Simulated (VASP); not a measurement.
A run of VASP 6.6.1 is set up as follows.

Contents of INCAR:

```
PREC = Accurate
ENCUT = 600
EDIFF = 1E-6
ISMEAR = 0
SIGMA = 0.15
LREAL = F
LASPH = T
NELM = 120
ALGO = Normal
ISIF = 2
LWAVE = F
LCHARG = F
GGA = PE
NBANDS = 28
GGA_COMPAT = F
```

KPOINTS

```
regular mesh
0
Gamma
  3 3 3
```

File POSCAR:

```
RbTl2N
1.0
    5.0093228593      0.0000000000      0.0000000000
    0.0000000000      5.0093228593      0.0000000000
    0.0000000000      0.0000000000      6.0499405159
Rb Tl N
1 2 1
Direct
    0.0000000000      0.0000000000      0.0000000000
    0.5000000000      0.0000000000      0.5000000000
    0.0000000000      0.5000000000      0.5000000000
    0.0000000000      0.0000000000      0.5000000000
```

Potentials or basis: VASP PAW PBE potentials, release 64 (Rb_sv, Tl_d, N).

Run with:

```bash
$ cat potpaw_PBE.64/Rb_sv/POTCAR potpaw_PBE.64/Tl_d/POTCAR potpaw_PBE.64/N/POTCAR > POTCAR
$ mpirun -np 1 vasp_std > vasp.out
```

Problem. Estimate the band gap on the k mesh.

Solution. Zero (bands 20 and 21 overlap by 0.02 eV).

Problem. Predict the pressure.

Solution. 0.1 GPa.

Stress tensor (GPa, compression positive):
```
-0.02  0.00  0.00
 0.00 -0.02  0.00
 0.00  0.00  0.25
```

Caveat: the k points lie up to 0.42 Å⁻¹ apart; spin-orbit coupling is left out, which moves the levels of the heavy elements.

Time and hardware: the PBE single point behind this (4 atoms in its input) needed 66 s of wall time on one MPI rank of Intel Xeon 8481C. The host was shared with other jobs, which can slow a run.
